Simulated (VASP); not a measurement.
# Ta4O (Cm) in VASP: single point with PBEsol

Aim: the single point of Ta4O with PBEsol.

All numbers are computed with VASP 6.6.1; they aren't measurements. Logs are shortened: lines on timing, memory, paths and dates and some standing lists are left out, and cuts for length are marked.

### Step 1. The cell of the first run

The structure is monoclinic, space group Cm (No. 8). Conventional cell: a = 4.541 Å, b = 4.541 Å, c = 7.342 Å, α = 90.00°, β = 90.00°, γ = 90.00°. Within 2.8 Å of Ta (site symmetry m) lie 4 O at 2.15 to 2.39 Å. Within 2.6 Å of Ta (site symmetry m) lie 1 O at 1.99 Å. Ta (site symmetry m) has 1 O at 2.17 Å and 4 Ta at 2.77 Å within 2.9 Å. Ta (site symmetry m) has 14 Ta at 2.77 to 3.67 Å within 3.7 Å. Within 2.6 Å of O (site symmetry m) lie 6 Ta at 1.99 to 2.39 Å.

### Step 2. Single point, PBEsol (all Ta atoms moved -0.150 Å, as atom 1 along Cartesian [1 1 1])

INCAR

```
SYSTEM = Ta4O
  PREC = Accurate
  ENCUT = 520
  EDIFF = 1E-6
  ISMEAR = 0
  SIGMA = 0.15
  LREAL = .False.
  LASPH = .True.
  NELM = 60
  ALGO = Normal
  ISIF = 2
  LWAVE = .False.
  LCHARG = .False.
  GGA = PS
  NBANDS = 33
```

KPOINTS

```
regular mesh
0
Gamma
  14 14 8
  0 0 0
```

POSCAR

```
Ta4O
1.0
    3.2109380109      0.0000000000      0.0000000000
    0.0000000000      3.2109380109      0.0000000000
    0.0000000000      0.0000000000      7.3419833767
Ta O
4 1
Direct
   -0.0269711032     -0.0269711032      0.4882044761
    0.4730288968      0.4730288968      0.7709876786
    0.4730288968      0.4730288968      0.2054212736
   -0.0269711032     -0.0269711032     -0.0117955239
    0.5000000000      0.5000000000      0.5000000000
```

Potentials or basis: VASP PAW PBE potentials, release 64 (Ta_pv, O).

On the command line:

```sh
> cat potpaw_PBE.64/Ta_pv/POTCAR potpaw_PBE.64/O/POTCAR > POTCAR
> mpirun -np 1 vasp_std > vasp.out
```

OUTCAR:

```text
SYSTEM = Ta4O
   PREC = Accurate
   ENCUT = 520
   EDIFF = 1E-6
   ISMEAR = 0
   LREAL = .False.
   LASPH = .True.
   NELM = 60
   ISIF = 2
   GGA = PS

 ion  position               nearest neighbor table
   1  0.973  0.973  0.488-   5 2.15   5 2.28   5 2.28   5 2.39   3 3.08   2 3.08   2 3.08   3 3.08
                             2 3.08   3 3.08   2 3.08   3 3.08
   2  0.473  0.473  0.771-   5 1.99   4 2.77   4 2.77   4 2.77   4 2.77   1 3.08   1 3.08   1 3.08
                             1 3.08   3 3.19
   3  0.473  0.473  0.205-   5 2.17   4 2.77   4 2.77   4 2.77   4 2.77   1 3.08   1 3.08   1 3.08
                             1 3.08   2 3.19
   4  0.973  0.973  0.988-   2 2.77   3 2.77   2 2.77   3 2.77   2 2.77   3 2.77   2 2.77   3 2.77

   5  0.500  0.500  0.500-   2 1.99   1 2.15   3 2.17   1 2.28   1 2.28   1 2.39

  LATTYP: Found a simple tetragonal cell.
 ALAT       =     3.2109380109
 C/A-ratio  =     2.2865540698

  Lattice vectors:

 A1 = (   3.2109380109,   0.0000000000,   0.0000000000)
 A2 = (   0.0000000000,   3.2109380109,   0.0000000000)
 A3 = (   0.0000000000,   0.0000000000,   7.3419833767)

Analysis of symmetry for initial positions (statically):
=====================================================================
 Subroutine PRICEL returns:
 Original cell was already a primitive cell.

 Routine SETGRP: Setting up the symmetry group for a
 simple tetragonal supercell.

 Subroutine GETGRP returns: Found  2 space group operations
 (whereof  2 operations were pure point group operations)
 out of a pool of 16 trial point group operations.

The static configuration has the point symmetry C_1h.

Analysis of symmetry for dynamics (positions and initial velocities):
=====================================================================
 Subroutine PRICEL returns:
 Original cell was already a primitive cell.

 Routine SETGRP: Setting up the symmetry group for a
 simple tetragonal supercell.

 Subroutine GETGRP returns: Found  2 space group operations
 (whereof  2 operations were pure point group operations)
 out of a pool of 16 trial point group operations.

The dynamic configuration has the point symmetry C_1h.

 Subroutine INISYM returns: Found  2 space group operations
 (whereof  2 operations are pure point group operations),
 and found     1 'primitive' translations

----------------------------------------------------------------------------------------

                                     Primitive cell

  volume of cell :      75.6968

  direct lattice vectors                    reciprocal lattice vectors
     3.210938011  0.000000000  0.000000000     0.311435474  0.000000000  0.000000000
     0.000000000  3.210938011  0.000000000     0.000000000  0.311435474  0.000000000
     0.000000000  0.000000000  7.341983377     0.000000000  0.000000000  0.136202978

  length of vectors
     3.210938011  3.210938011  7.341983377     0.311435474  0.311435474  0.136202978

  position of ions in fractional coordinates (direct lattice)
     0.973028897  0.973028897  0.488204476
     0.473028897  0.473028897  0.770987679
     0.473028897  0.473028897  0.205421274
     0.973028897  0.973028897  0.988204476
     0.500000000  0.500000000  0.500000000

  ion indices of the primitive-cell ions
   primitive index   ion index
                 1           1
                 2           2
                 3           3
                 4           4
                 5           5

----------------------------------------------------------------------------------------

 KPOINTS: regular mesh

Automatic generation of k-mesh.
 Grid dimensions read from file:
 generate k-points for:   14   14    8

 Generating k-lattice:

  Cartesian coordinates                     Fractional coordinates (reciprocal lattice)
     0.022245391  0.000000000  0.000000000     0.071428571  0.000000000  0.000000000
     0.000000000  0.022245391  0.000000000     0.000000000  0.071428571  0.000000000
     0.000000000  0.000000000  0.017025372     0.000000000  0.000000000  0.125000000

  Length of vectors
     0.022245391  0.022245391  0.017025372

  Shift w.r.t. Gamma in fractional coordinates (k-lattice)
     0.000000000  0.000000000  0.000000000

 Subroutine IBZKPT returns following result:
 ===========================================

 Found    429 irreducible k-points:

 Following reciprocal coordinates:
            Coordinates               Weight
  0.000000  0.000000  0.000000      1.000000
  0.071429  0.000000  0.000000      4.000000
  0.142857  0.000000  0.000000      4.000000
  0.214286  0.000000  0.000000      4.000000
  0.285714  0.000000  0.000000      4.000000
  0.357143  0.000000  0.000000      4.000000
[... 16 lines left out ...]
 -0.142857  0.142857  0.000000      2.000000
  0.214286  0.142857  0.000000      4.000000
 [... further k-points ...]
   k-points           NKPTS =    429   k-points in BZ     NKDIM =    429   number of bands    NBANDS=     33
   number of dos      NEDOS =    301   number of ions     NIONS =      5
   total plane-waves  NPLWV =  32256
   dimension x,y,z NGX =    24 NGY =   24 NGZ =   56
   dimension x,y,z NGXF=    48 NGYF=   48 NGZF=  112
   ions per type =               4   1
   NGX,Y,Z   is equivalent  to a cutoff of  12.43, 12.43, 12.68 a.u.
   NGXF,Y,Z  is equivalent  to a cutoff of  24.85, 24.85, 25.36 a.u.
 SYSTEM =  Ta4O
   PREC   = accura    normal or accurate (medium, high low for compatibility)
   ISTART =      0    job   : 0-new  1-cont  2-samecut
   ICHARG =      2    charge: 1-file 2-atom 10-const
   ISPIN  =      1    spin polarized calculation?
   LNONCOLLINEAR =      F non collinear calculations
   LSORBIT =      F    spin-orbit coupling
   LASPH  =      T    aspherical Exc in radial PAW
   ENCUT  =  520.0 eV  38.22 Ry    6.18 a.u.   5.97  5.97 13.65*2*pi/ulx,y,z
   NELM   =     60;   NELMIN=  2; NELMDL= -5     # of ELM steps
   EDIFF  = 0.1E-05   stopping-criterion for ELM
   LREAL  =      F    real-space projection
   EDIFFG = 0.1E-04   stopping-criterion for IOM
   NSW    =      0    number of steps for IOM
   IBRION =     -1    ionic relax: 0-MD 1-quasi-New 2-CG
   NFREE  =      0    steps in history (QN), initial steepest desc. (CG)
   ISIF   =      2    stress and relaxation
   ISYM   =      2    0-nonsym 1-usesym 2-fastsym
   POTIM  = 0.5000    time-step for ionic-motion
   TEBEG  =    0.0;   TEEND  =   0.0 temperature during run
   PSTRESS=    0.0 pullay stress
   NELECT =      50.0000    total number of electrons
   NUPDOWN=      -1.0000    fix difference up-down
   EMIN   =  10.00;   EMAX   =-10.00  energy-range for DOS
   EFERMI =   0.00;   METHOD = LEGACY
   ISMEAR =     0;   SIGMA  =   0.15  broadening in eV -4-tet -1-fermi 0-gaus
   EFERMI_NEDOS =   21; number of points for ismear=-14 and -15
   IALGO  =     38    algorithm
   IMIX   =      4    mixing-type and parameters
     AMIX     =   0.40;   BMIX     =  1.00
     AMIX_MAG =   1.60;   BMIX_MAG =  1.00
  volume/ion in A,a.u.               =      15.14       102.17
  Fermi-wavevector in a.u.,A,eV,Ry     =   1.425736  2.694250 27.656874  2.032723
  Thomas-Fermi vector in A             =   2.546088
   LORBIT       =      0    0 simple, 1 ext, 2 COOP (PROOUT), +10 PAW based schemes
   GGA     = PS    functional components
   LHFCALC =     F    Hartree Fock is set to
   AEXX    =    0.0000 exact exchange contribution
   IVDW    =     0    specifies the selected vdW correction
   LEPSILON=     F    determine dielectric tensor
   LRPA    =     F    only Hartree local field effects (RPA)
 non-spin polarized calculation
 Gauss-broadening in eV      SIGMA  =   0.15
  energy-cutoff  :      520.00
  volume of cell :       75.70
 maximum number of plane-waves:      2072
   NGX = 11   NGY = 11   NGZ = 27

 number of electron      49.9999998 magnetization

 Free energy of the ion-electron system (eV)
  ---------------------------------------------------
  ext. energy  EPLUGINS =         0.00000000
  ---------------------------------------------------
  free energy    TOTEN  =       -58.46460966 eV

  energy without entropy =      -58.43687000  energy(sigma->0) =      -58.45073983

 E-fermi :   6.5813     XC(G=0): -12.9264

 val. band max:        6.5794623927   @ k =   0.2143   0.0000   0.0000
 cond. band min:       6.5819242654   @ k =   0.2857  -0.3571   0.1250
 fundamental gap:      0.0024618727
 Fermi energy:         6.5812624177

 k-point     1 :       0.0000    0.0000    0.0000
  band No.  band energies     occupation
      1     -28.8738      2.00000
      2     -28.8684      2.00000
      3     -28.5321      2.00000
      4     -27.9913      2.00000
      5     -27.8217      2.00000
      6     -27.5983      2.00000
[... 25 lines left out ...]
     32       8.6502      0.00000
     33       9.0335      0.00000

 k-point     2 :       0.0714    0.0000    0.0000
  band No.  band energies     occupation
      1     -28.8967      2.00000
      2     -28.8671      2.00000
      3     -28.5280      2.00000
      4     -27.9975      2.00000
      5     -27.8293      2.00000
      6     -27.5974      2.00000
[... 25 lines left out ...]
     32       8.8905      0.00000
     33       9.2967      0.00000

 k-point     3 :       0.1429    0.0000    0.0000
  band No.  band energies     occupation
      1     -28.9627      2.00000
      2     -28.8597      2.00000
      3     -28.5176      2.00000
      4     -28.0149      2.00000
      5     -27.8501      2.00000
      6     -27.6011      2.00000
[... 25 lines left out ...]
     32       9.2507      0.00000
     33       9.8100      0.00000

 k-point     4 :       0.2143    0.0000    0.0000
  band No.  band energies     occupation
      1     -29.0541      2.00000
      2     -28.8488      2.00000
      3     -28.5054      2.00000
      4     -28.0392      2.00000
      5     -27.8779      2.00000
      6     -27.6167      2.00000
[... 673 lines left out ...]
     32       8.8384      0.00000
     33      10.0024      0.00000

 k-point    23 :      -0.1429    0.1429    0.0000
  band No.  band energies     occupation
      1     -28.9740      2.00000
      2     -28.9197      2.00000
      3     -28.5047      2.00000
      4     -28.0130      2.00000
      5     -27.8540      2.00000
      6     -27.6640      2.00000
[... 25 lines left out ...]
     32       8.8193      0.00000
     33       9.9441      0.00000

 k-point    24 :       0.2143    0.1429    0.0000
  band No.  band energies     occupation
      1     -29.0430      2.00000
      2     -28.9233      2.00000
      3     -28.4931      2.00000
      4     -28.0213      2.00000
      5     -27.8617      2.00000
      6     -27.6936      2.00000
[... 25 lines left out ...]
     32       8.8156      0.00000
     33      10.2668      0.00000

 [... further k-points ...]

------------------------ aborting loop because EDIFF is reached ----------------------------------------

  FORCE on cell =-STRESS in cart. coord.  units (eV):
  Direction    XX          YY          ZZ          XY          YZ          ZX
  --------------------------------------------------------------------------------------
  -------------------------------------------------------------------------------------
  Total        0.6170579      0.6170579      0.9370150      0.4181638     -0.1872014     -0.1872016
  in kB       13.0604828     13.0604828     19.8326105      8.8507444     -3.9622543     -3.9622599
  external PRESSURE =      15.3178587 kB  Pullay stress =       0.0000000 kB

 VOLUME and BASIS-vectors are now :
 -----------------------------------------------------------------------------
  energy-cutoff  :      520.00
  volume of cell :       75.70
      direct lattice vectors                 reciprocal lattice vectors
     3.210938011  0.000000000  0.000000000     0.311435474  0.000000000  0.000000000
     0.000000000  3.210938011  0.000000000     0.000000000  0.311435474  0.000000000
     0.000000000  0.000000000  7.341983377     0.000000000  0.000000000  0.136202978

 POSITION                                       TOTAL-FORCE (eV/Angst)
 -----------------------------------------------------------------------------------
      3.12434      3.12434      3.58439         0.292886      0.292886     -0.040779
      1.51887      1.51887      5.66058         0.011243      0.011243      1.100314
      1.51887      1.51887      1.50820         0.066904      0.066904      0.694034
      3.12434      3.12434      7.25538        -0.081831     -0.081831      0.111305
      1.60547      1.60547      3.67099        -0.289202     -0.289202     -1.864874
 -----------------------------------------------------------------------------------
    total drift:                               -0.000205     -0.000205     -0.000076

  FREE ENERGIE OF THE ION-ELECTRON SYSTEM (eV)
  ---------------------------------------------------
  free  energy   TOTEN  =       -58.4646096558 eV

  energy  without entropy=      -58.4368700005  energy(sigma->0) =      -58.45073983
```

It took 12 min on 1 thread of Intel Xeon Platinum 8175M at 2.50GHz (Skylake/Cascade Lake), shared host; peak memory 0.82 GiB.

Results:

```yaml
Free_energy: -58.4646 eV
Pressure: 1.5 GPa
Largest_force: 1.909 eV/Å
Band_gap_on_the_k_mesh: zero (bands 25 and 26 overlap by 1.09 eV)
```

Forces in eV/Å, atoms in the order of the input:
```
Ta   0.293  0.293 -0.041
Ta   0.011  0.011  1.100
Ta   0.067  0.067  0.694
Ta  -0.082 -0.082  0.111
O   -0.289 -0.289 -1.865
```

Levels at points of the mesh, in eV from the Fermi level:
```
           k point  band 22  band 23  band 24  band 25  band 26  band 27  band 28  band 29
(0.00, 0.00, 0.00)    -1.68    -0.47    -0.46    -0.14     0.57     1.09     1.09     1.29
(0.50, 0.00, 0.00)    -1.17    -0.97    -0.69     0.24     0.91     1.05     1.44     1.80
(0.50, 0.50, 0.00)    -1.54    -1.54    -0.66    -0.61     1.69     2.45     2.96     3.04
(0.00, 0.00, 0.50)    -0.64    -0.52    -0.51     0.20     0.63     0.70     1.04     1.14
(0.50, 0.00, 0.50)    -1.23    -1.07    -0.58    -0.44     1.04     1.36     1.53     1.93
(0.50, 0.50, 0.50)    -1.80    -1.79     0.16     0.16     1.39     2.04     2.30     3.17
```

Caveat: the cell differs from its parent crystal (all Ta atoms moved -0.150 Å, as atom 1 along Cartesian [1 1 1]); the PAW data sets were made with another functional, which shifts forces and pressure a little; spin-orbit coupling is left out, which moves the levels of the heavy elements.
